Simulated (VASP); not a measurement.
Set up this calculation in VASP 6.6.1, as the native input.

| Property | Result |
| --- | --- |
| Task | single point |
| Functional | PBE |
| Dispersion | D3(BJ) |
| Potentials or basis | VASP PAW PBE potentials, release 64 (H) |
| Cutoff | 400 eV |
| k mesh | 1 × 1 × 1 |
| Occupations | gaussian, width 0.005 eV |
| Spin | collinear spin |
| Starting moments | [1.1] μB |
| Dipole correction | no |
| Further INCAR settings | ALGO = Normal; EDIFF = 1e-06; NBANDS = 10; NELMDL = -8 |

The structure of H lies in POSCAR:

```
H
1.0
   10.5000000000      0.0000000000      0.0000000000
    0.0000000000     11.0000000000      0.0000000000
    0.0000000000      0.0000000000     11.5000000000
H
1
Direct
    0.5000000000      0.5045454500      0.5000000000
```

These files were run (other wordings do the same):

INCAR

```
PREC = Accurate ; ENCUT = 400
EDIFF = 1E-6 ; ISMEAR = 0
SIGMA = 0.005 ; LREAL = False
LASPH = True ; NELM = 200
ALGO = Normal ; ISIF = 2
LWAVE = False ; LCHARG = False
ISPIN = 2 ; MAGMOM = 1.1
LORBIT = 11 ; GGA = PE
IVDW = 12 ; NBANDS = 10
GGA_COMPAT = False ; NELMDL = -8
```

KPOINTS

```
regular mesh
0
Gamma
  1 1 1
```

Potentials or basis: VASP PAW PBE potentials, release 64 (H).

Launch:

```sh
$ cat potpaw_PBE.64/H/POTCAR > POTCAR
$ mpirun -np 1 vasp_gam > vasp.out
```

Results of the run:

* Gap between the frontier levels: 7.36 eV
* Net moment: 1.00 μB per cell
* Site moments: H +0.38 μB
* Valence electrons inside the program's atomic spheres: H 0.38
* Dispersion energy per atom: 0.000 eV

Wall time 84 s on 1 thread of Intel(R) Xeon(R) 6975P-C (Granite Rapids), on a shared host, peak memory 1 GiB.
